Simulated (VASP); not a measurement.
# In3SbAs2 (Imm2) in VASP: further runs

In3SbAs2 is run at these levels: PBE; tasks: single point.

Everything below comes from runs of VASP 6.6.1. Logs are shortened: lines on timing, memory, paths and dates and some standing lists are left out, and cuts for length are marked.

## (1) The cell of the first run

Symmetry: Imm2, No. 44, orthorhombic system. The conventional cell has a = 4.393 Å, b = 13.172 Å, c = 6.198 Å, α = 90.00°, β = 90.00°, γ = 90.00°. Within 3.5 Å of As (site symmetry m) lie 4 In at 2.63 to 2.65 Å. In (site symmetry m) has 3 As at 2.63 to 2.65 Å and 1 Sb at 2.80 Å within 3.5 Å. In (site symmetry mm2) has 2 As at 2.63 Å and 2 Sb at 2.77 Å within 3.5 Å. Within 3.7 Å of Sb (site symmetry mm2) lie 4 In at 2.77 to 2.80 Å.

## (2) Single point, PBE (29.88 Å³/atom)

File INCAR:

```
ALGO = Normal
EDIFF = 1E-6
ENCUT = 520
GGA = PE
ISIF = 2
ISMEAR = -1
LASPH = True
LCHARG = False
LREAL = False
LWAVE = False
NBANDS = 36
NELM = 60
PREC = Accurate
SIGMA = 0.02
```

File KPOINTS:

```
k-points
0
Gamma
  6 6 6
```

File POSCAR:

```
In3SbAs2
1.0
   -2.1962663123      6.5857620400      3.0989173138
    2.1962663123     -6.5857620400      3.0989173138
    2.1962663123      6.5857620400     -3.0989173138
As In Sb
2 3 1
Direct
    0.3326410519      0.0007660252      0.3318750267
    0.6688909985      0.0007660252      0.6681249733
    0.5647435378      0.7394902188      0.8252533191
    0.9142368997      0.7394902188      0.1747466809
    0.2714415012      0.7714415012      0.5000000000
   -0.0019539892     -0.0019539892      0.0000000000
```

Potentials or basis: VASP PAW PBE potentials, release 64 (As, In_d, Sb).

On the command line:

```bash
cat potpaw_PBE.64/As/POTCAR potpaw_PBE.64/In_d/POTCAR potpaw_PBE.64/Sb/POTCAR > POTCAR
mpirun -np 1 vasp_std > vasp.out
```

OUTCAR:

```text
EDIFF = 1E-6
   ENCUT = 520
   GGA = PE
   ISIF = 2
   ISMEAR = -1
   LASPH = True
   LREAL = False
   NELM = 60
   PREC = Accurate

 ion  position               nearest neighbor table
   1  0.333  0.001  0.332-   4 2.63   5 2.63   3 2.65   3 2.65
   2  0.669  0.001  0.668-   3 2.63   5 2.63   4 2.65   4 2.65
   3  0.565  0.739  0.825-   2 2.63   1 2.65   1 2.65   6 2.80
   4  0.914  0.739  0.175-   1 2.63   2 2.65   2 2.65   6 2.80
   5  0.271  0.771  0.500-   2 2.63   1 2.63   6 2.77   6 2.77
   6  0.998  0.998  0.000-   5 2.77   5 2.77   4 2.80   3 2.80

  LATTYP: Found a body centered orthorhombic cell.
 ALAT       =     4.3925326246
 B/A-ratio  =     1.4109934194
 C/A-ratio  =     2.9986172456

  Lattice vectors:

 A1 = (   2.1962663123,  -6.5857620400,  -3.0989173138)
 A2 = (  -2.1962663123,  -6.5857620400,   3.0989173138)
 A3 = (  -2.1962663123,   6.5857620400,  -3.0989173138)

Analysis of symmetry for initial positions (statically):
=====================================================================
 Subroutine PRICEL returns:
 Original cell was already a primitive cell.

 Routine SETGRP: Setting up the symmetry group for a
 body centered orthorhombic supercell.

 Subroutine GETGRP returns: Found  4 space group operations
 (whereof  4 operations were pure point group operations)
 out of a pool of  8 trial point group operations.

The static configuration has the point symmetry C_2v.

Analysis of symmetry for dynamics (positions and initial velocities):
=====================================================================
 Subroutine PRICEL returns:
 Original cell was already a primitive cell.

 Routine SETGRP: Setting up the symmetry group for a
 body centered orthorhombic supercell.

 Subroutine GETGRP returns: Found  4 space group operations
 (whereof  4 operations were pure point group operations)
 out of a pool of  8 trial point group operations.

The dynamic configuration has the point symmetry C_2v.

 Subroutine INISYM returns: Found  4 space group operations
 (whereof  4 operations are pure point group operations),
 and found     1 'primitive' translations

----------------------------------------------------------------------------------------

                                     Primitive cell

  volume of cell :     179.2920

  direct lattice vectors                    reciprocal lattice vectors
    -2.196266312  6.585762040  3.098917314     0.000000000  0.075921358  0.161346673
     2.196266312 -6.585762040  3.098917314     0.227659095  0.000000000  0.161346673
     2.196266312  6.585762040 -3.098917314     0.227659095  0.075921358  0.000000000

  length of vectors
     7.602574293  7.602574293  7.602574293     0.178316577  0.279036579  0.239984824

  position of ions in fractional coordinates (direct lattice)
     0.332641052  0.000766025  0.331875027
     0.668890998  0.000766025  0.668124973
     0.564743538  0.739490219  0.825253319
     0.914236900  0.739490219  0.174746681
     0.271441501  0.771441501  0.500000000
     0.998046011  0.998046011  0.000000000

  ion indices of the primitive-cell ions
   primitive index   ion index
                 1           1
                 2           2
                 3           3
                 4           4
                 5           5
                 6           6

----------------------------------------------------------------------------------------

 KPOINTS: k-points

Automatic generation of k-mesh.
 Grid dimensions read from file:
 generate k-points for:    6    6    6

 Generating k-lattice:

  Cartesian coordinates                     Fractional coordinates (reciprocal lattice)
     0.000000000  0.012653560  0.026891112     0.166666667  0.000000000  0.000000000
     0.037943182  0.000000000  0.026891112     0.000000000  0.166666667  0.000000000
     0.037943182  0.012653560  0.000000000     0.000000000  0.000000000  0.166666667

  Length of vectors
     0.029719430  0.046506096  0.039997471

  Shift w.r.t. Gamma in fractional coordinates (k-lattice)
     0.000000000  0.000000000  0.000000000

 Subroutine IBZKPT returns following result:
 ===========================================

 Found     46 irreducible k-points:

 Following reciprocal coordinates:
            Coordinates               Weight
  0.000000  0.000000  0.000000      1.000000
  0.166667  0.000000  0.000000      4.000000
  0.333333  0.000000  0.000000      4.000000
  0.500000 -0.000000  0.000000      2.000000
 -0.000000  0.166667  0.000000      4.000000
  0.166667  0.166667  0.000000      8.000000
[... 16 lines left out ...]
 -0.166667  0.166667  0.166667      2.000000
  0.166667  0.333333  0.166667      4.000000
 [... further k-points ...]
   k-points           NKPTS =     46   k-points in BZ     NKDIM =     46   number of bands    NBANDS=     36
   number of dos      NEDOS =    301   number of ions     NIONS =      6
   total plane-waves  NPLWV = 216000
   dimension x,y,z NGX =    60 NGY =   60 NGZ =   60
   dimension x,y,z NGXF=   120 NGYF=  120 NGZF=  120
   ions per type =               2   3   1
   NGX,Y,Z   is equivalent  to a cutoff of  13.12, 13.12, 13.12 a.u.
   NGXF,Y,Z  is equivalent  to a cutoff of  26.24, 26.24, 26.24 a.u.
 SYSTEM =  unknown system
   PREC   = accura    normal or accurate (medium, high low for compatibility)
   ISTART =      0    job   : 0-new  1-cont  2-samecut
   ICHARG =      2    charge: 1-file 2-atom 10-const
   ISPIN  =      1    spin polarized calculation?
   LNONCOLLINEAR =      F non collinear calculations
   LSORBIT =      F    spin-orbit coupling
   LASPH  =      T    aspherical Exc in radial PAW
   ENCUT  =  520.0 eV  38.22 Ry    6.18 a.u.  14.14 14.14 14.14*2*pi/ulx,y,z
   NELM   =     60;   NELMIN=  2; NELMDL= -5     # of ELM steps
   EDIFF  = 0.1E-05   stopping-criterion for ELM
   LREAL  =      F    real-space projection
   EDIFFG = 0.1E-04   stopping-criterion for IOM
   NSW    =      0    number of steps for IOM
   IBRION =     -1    ionic relax: 0-MD 1-quasi-New 2-CG
   NFREE  =      0    steps in history (QN), initial steepest desc. (CG)
   ISIF   =      2    stress and relaxation
   ISYM   =      2    0-nonsym 1-usesym 2-fastsym
   POTIM  = 0.5000    time-step for ionic-motion
   TEBEG  =    0.0;   TEEND  =   0.0 temperature during run
   PSTRESS=    0.0 pullay stress
   NELECT =      54.0000    total number of electrons
   NUPDOWN=      -1.0000    fix difference up-down
   EMIN   =  10.00;   EMAX   =-10.00  energy-range for DOS
   EFERMI =   0.00;   METHOD = LEGACY
   ISMEAR =    -1;   SIGMA  =   0.02  broadening in eV -4-tet -1-fermi 0-gaus
   EFERMI_NEDOS =   21; number of points for ismear=-14 and -15
   IALGO  =     38    algorithm
   IMIX   =      4    mixing-type and parameters
     AMIX     =   0.40;   BMIX     =  1.00
     AMIX_MAG =   1.60;   BMIX_MAG =  1.00
  volume/ion in A,a.u.               =      29.88       201.65
  Fermi-wavevector in a.u.,A,eV,Ry     =   1.097368  2.073725 16.384370  1.204217
  Thomas-Fermi vector in A             =   2.233727
   LORBIT       =      0    0 simple, 1 ext, 2 COOP (PROOUT), +10 PAW based schemes
   GGA     = PE    functional components
   LHFCALC =     F    Hartree Fock is set to
   AEXX    =    0.0000 exact exchange contribution
   IVDW    =     0    specifies the selected vdW correction
   LEPSILON=     F    determine dielectric tensor
   LRPA    =     F    only Hartree local field effects (RPA)
 non-spin polarized calculation
  energy-cutoff  :      520.00
  volume of cell :      179.29
 maximum number of plane-waves:      4863
 NGX is ok and might be reduce to    60
   NGX = 29   NGY = 29   NGZ = 29

 number of electron      53.9999997 magnetization

 Free energy of the ion-electron system (eV)
  ---------------------------------------------------
  ext. energy  EPLUGINS =         0.00000000
  ---------------------------------------------------
  free energy    TOTEN  =       -22.20257530 eV

  energy without entropy =      -22.20224296  energy(sigma->0) =      -22.20240913

 E-fermi :   4.7773     XC(G=0):  -8.9291

 val. band max:        4.7504981815   @ k =   0.1667  -0.1667   0.1667
 cond. band min:       4.7830963487   @ k =   0.0000   0.0000   0.0000
 fundamental gap:      0.0325981672
 Fermi energy:         4.7773207249

 k-point     1 :       0.0000    0.0000    0.0000
  band No.  band energies     occupation
      1      -9.9204      2.00000
      2      -9.8727      2.00000
      3      -9.7894      2.00000
      4      -9.7870      2.00000
      5      -9.7770      2.00000
      6      -9.7393      2.00000
[... 28 lines left out ...]
     35       9.7409      0.00000
     36      10.9744      0.00000

 k-point     2 :       0.1667    0.0000    0.0000
  band No.  band energies     occupation
      1      -9.9170      2.00000
      2      -9.8726      2.00000
      3      -9.7901      2.00000
      4      -9.7833      2.00000
      5      -9.7807      2.00000
      6      -9.7439      2.00000
[... 28 lines left out ...]
     35       9.1826      0.00000
     36      10.2109      0.00000

 k-point     3 :       0.3333    0.0000    0.0000
  band No.  band energies     occupation
      1      -9.9059      2.00000
      2      -9.8761      2.00000
      3      -9.8041      2.00000
      4      -9.7756      2.00000
      5      -9.7746      2.00000
      6      -9.7540      2.00000
[... 28 lines left out ...]
     35       9.4558      0.00000
     36       9.4761      0.00000
[... 742 lines left out ...]
 k-point    23 :      -0.1667    0.1667    0.1667
  band No.  band energies     occupation
      1      -9.9295      2.00000
      2      -9.9063      2.00000
      3      -9.8091      2.00000
      4      -9.7707      2.00000
      5      -9.7577      2.00000
      6      -9.7426      2.00000
[... 28 lines left out ...]
     35       9.5456      0.00000
     36      10.5871      0.00000

 k-point    24 :       0.1667    0.3333    0.1667
  band No.  band energies     occupation
      1      -9.9197      2.00000
      2      -9.9105      2.00000
      3      -9.8188      2.00000
      4      -9.7661      2.00000
      5      -9.7571      2.00000
      6      -9.7473      2.00000
[... 28 lines left out ...]
     35       9.4713      0.00000
     36      10.0755      0.00000

 [... further k-points ...]

------------------------ aborting loop because EDIFF is reached ----------------------------------------

  FORCE on cell =-STRESS in cart. coord.  units (eV):
  Direction    XX          YY          ZZ          XY          YZ          ZX
  --------------------------------------------------------------------------------------
  -------------------------------------------------------------------------------------
  Total        3.5476761      3.5691388      3.5641916      0.0000000      0.0000000      0.0000000
  in kB       31.7025011     31.8942945     31.8500864      0.0000000      0.0000000      0.0000000
  external PRESSURE =      31.8156274 kB  Pullay stress =       0.0000000 kB

 VOLUME and BASIS-vectors are now :
 -----------------------------------------------------------------------------
  energy-cutoff  :      520.00
  volume of cell :      179.29
      direct lattice vectors                 reciprocal lattice vectors
    -2.196266312  6.585762040  3.098917314     0.000000000  0.075921358  0.161346673
     2.196266312 -6.585762040  3.098917314     0.227659095  0.000000000  0.161346673
     2.196266312  6.585762040 -3.098917314     0.227659095  0.075921358  0.000000000

 POSITION                                       TOTAL-FORCE (eV/Angst)
 -----------------------------------------------------------------------------------
      0.00000      4.37130      0.00475         0.000000      0.003374      0.026891
      0.00000      8.80022      0.00475         0.000000     -0.003374      0.026891
      2.19627      4.28408      1.48432         0.000000      0.006821     -0.018595
     -0.00000      2.30168      4.58324         0.000000     -0.006821     -0.018595
      2.19627      0.00000      1.68235         0.000000     -0.000000      0.033777
      0.00000      0.00000      6.18572        -0.000000      0.000000     -0.050369
 -----------------------------------------------------------------------------------
    total drift:                               -0.000000     -0.000000     -0.000042

  FREE ENERGIE OF THE ION-ELECTRON SYSTEM (eV)
  ---------------------------------------------------
  free  energy   TOTEN  =       -22.2025753009 eV

  energy  without entropy=      -22.2022429590  energy(sigma->0) =      -22.20240913
```

Wall time 12 min (1 thread of Intel Xeon 8259CL, shared host); peak memory 0.63 GiB.

Results:

| Property | Result |
| --- | --- |
| Free energy | -22.2026 eV |
| Pressure | 3.2 GPa |
| Largest force | 0.050 eV/Å |
| Band gap on the k mesh | 0.03 eV (least direct gap 0.11 eV) |

Forces on the atoms (eV/Å):
```
As   0.000  0.003  0.027
As   0.000 -0.003  0.027
In   0.000  0.007 -0.019
In   0.000 -0.007 -0.019
In   0.000  0.000  0.034
Sb   0.000  0.000 -0.050
```

Caveat: the cell stands under pressure; semilocal functionals underestimate gaps, and a narrow one can read as zero; spin-orbit coupling is left out, which moves the levels of the heavy elements.

## (3) Single point, PBE (30.84 Å³/atom)

This run uses another cell than the first one, of 30.84 Å³/atom.

File INCAR:

```
SYSTEM = In3SbAs2
  ALGO = Normal
  EDIFF = 1E-7
  ENCUT = 520
  GGA = PE
  ISIF = 2
  ISMEAR = -1
  LASPH = .TRUE.
  LCHARG = .FALSE.
  LREAL = .FALSE.
  LWAVE = .FALSE.
  NBANDS = 36
  NELM = 100
  PREC = Accurate
  SIGMA = 0.02
```

File KPOINTS:

```
k-points
0
G
  6 6 6
  0 0 0
```

Edit POSCAR of step 2 so:

```diff
@@ -2,5 +2,5 @@
 1.0
-   -2.1962663123      6.5857620400      3.0989173138
-    2.1962663123     -6.5857620400      3.0989173138
-    2.1962663123      6.5857620400     -3.0989173138
+   -2.2193866041      6.6550909457      3.1315398934
+    2.2193866041     -6.6550909457      3.1315398934
+    2.2193866041      6.6550909457     -3.1315398934
 As In Sb
```

Potentials or basis: VASP PAW PBE potentials, release 64 (As, In_d, Sb).

On the command line:

```bash
cat potpaw_PBE.64/As/POTCAR potpaw_PBE.64/In_d/POTCAR potpaw_PBE.64/Sb/POTCAR > POTCAR
mpirun -np 1 vasp_std > vasp.out
```

Run time: 11 min. Hardware: 1 thread of Intel Xeon 8259CL, shared host; peak memory 0.64 GiB.

It converged, with:

```
Free energy            : -22.2856 eV
Pressure               : 1.5 GPa
Largest force          : 0.023 eV/Å
Band gap on the k mesh : 0.03 eV (least direct gap 0.11 eV)
```

Forces on the atoms (eV/Å):
```
As   0.000  0.001  0.013
As   0.000 -0.001  0.013
In   0.000  0.007 -0.007
In   0.000 -0.007 -0.007
In   0.000  0.000  0.012
Sb   0.000  0.000 -0.023
```

Levels at points of the mesh, in eV from the valence-band top:
```tsv
k point	band 25	band 26	band 27	band 28	band 29	band 30
(0.00, 0.00, 0.00)	-0.52	-0.08	-0.08	0.03	1.77	2.35
(0.50, 0.00, 0.00)	-1.41	-0.98	-0.66	0.61	1.91	2.26
(0.00, 0.50, 0.00)	-1.93	-0.99	-0.99	0.64	2.96	2.98
(0.50, 0.50, 0.00)	-2.21	-1.80	-1.53	1.45	1.71	2.82
(0.50, 0.50, 0.50)	-1.65	-0.77	-0.16	1.30	1.63	1.67
```

Caveat: semilocal functionals underestimate gaps, and a narrow one can read as zero; spin-orbit coupling is left out, which moves the levels of the heavy elements. A k mesh can miss the band edges.

## (4) Single point, PBE

This run uses another cell than the first one, of 31.79 Å³/atom.

File INCAR:

```
SYSTEM = In3SbAs2
  ALGO = Normal
  EDIFF = 1E-6
  ENCUT = 520
  GGA = PE
  ISIF = 2
  ISMEAR = -1
  LASPH = .True.
  LCHARG = .True.
  LELF = .True.
  LREAL = .False.
  LVHAR = .True.
  LWAVE = .False.
  NBANDS = 36
  NELM = 60
  PREC = Accurate
  SIGMA = 0.02
```

File KPOINTS:

```
k-points
0
Gamma
  6 6 6
  0 0 0
```

Edit POSCAR of step 3 so:

```diff
@@ -2,5 +2,5 @@
 1.0
-   -2.2193866041      6.6550909457      3.1315398934
-    2.2193866041     -6.6550909457      3.1315398934
-    2.2193866041      6.6550909457     -3.1315398934
+   -2.2420349705      6.7230047276      3.1634965893
+    2.2420349705     -6.7230047276      3.1634965893
+    2.2420349705      6.7230047276     -3.1634965893
 As In Sb
```

On the command line:

```bash
cat potpaw_PBE.64/As/POTCAR potpaw_PBE.64/In_d/POTCAR potpaw_PBE.64/Sb/POTCAR > POTCAR
mpirun -np 1 vasp_std > vasp.out
```

Wall time 11 min (1 thread of Intel Xeon 8259CL, shared host); peak memory 0.65 GiB.

Results (log left out):

- Free energy: -22.3120 eV
- Pressure: 0.0 GPa
- Largest force: 0.008 eV/Å
- Band gap on the k mesh: 0.03 eV (least direct gap 0.11 eV)

Forces in eV/Å, atoms in the order of the input:
```
As   0.000 -0.001  0.000
As   0.000  0.001  0.000
In   0.000  0.007  0.004
In   0.000 -0.007  0.004
In   0.000  0.000 -0.007
Sb   0.000  0.000  0.000
```

Levels at points of the mesh, in eV from the valence-band top:
```tsv
k point	band 23	band 24	band 25	band 26	band 27	band 28	band 29	band 30	band 31	band 32
(0.00, 0.00, 0.00)	-1.83	-1.42	-0.67	-0.08	-0.08	0.03	1.76	2.33	3.48	3.48
(0.50, 0.00, 0.00)	-1.50	-1.39	-1.35	-0.94	-0.62	0.55	1.85	2.18	2.96	3.26
(0.00, 0.50, 0.00)	-2.83	-2.01	-1.85	-0.95	-0.95	0.58	2.87	2.89	3.69	4.02
(0.50, 0.50, 0.00)	-2.51	-2.14	-2.12	-1.72	-1.46	1.50	1.71	2.72	2.86	3.10
(0.50, 0.50, 0.50)	-2.15	-1.64	-1.58	-0.74	-0.15	1.32	1.55	1.66	2.19	3.63
```

Caveat: semilocal functionals underestimate gaps, and a narrow one can read as zero; spin-orbit coupling is left out, which moves the levels of the heavy elements. A k mesh can miss the band edges.

## (5) Summary

| cell | gap on the mesh (eV) | pressure (GPa) | largest force (eV/Å) |
| --- | --- | --- | --- |
| a = 7.603 Å, angles 146.4, 59.9, 131.9°, 6 atoms | 0.03 | 3.2 | 0.05 |
| a = 7.683 Å, angles 146.4, 59.9, 131.9°, 6 atoms | 0.03 | 1.5 | 0.02 |
| a = 7.761 Å, angles 146.4, 59.9, 131.9°, 6 atoms | 0.03 | 0.0 | 0.01 |

Alike in all rows: task single point; level PBE; potentials or basis VASP PAW PBE potentials, release 64 (As, In_d, Sb); no spin polarisation; k mesh 6 × 6 × 6; cutoff (eV) 520; smearing fermi-dirac 0.02 eV.

Caveats: semilocal functionals underestimate gaps, and a narrow one can read as zero; spin-orbit coupling is left out, which moves the levels of the heavy elements; the cell stands under pressure (at least some runs).

Absolute energies hang on the potentials; compare differences alone.
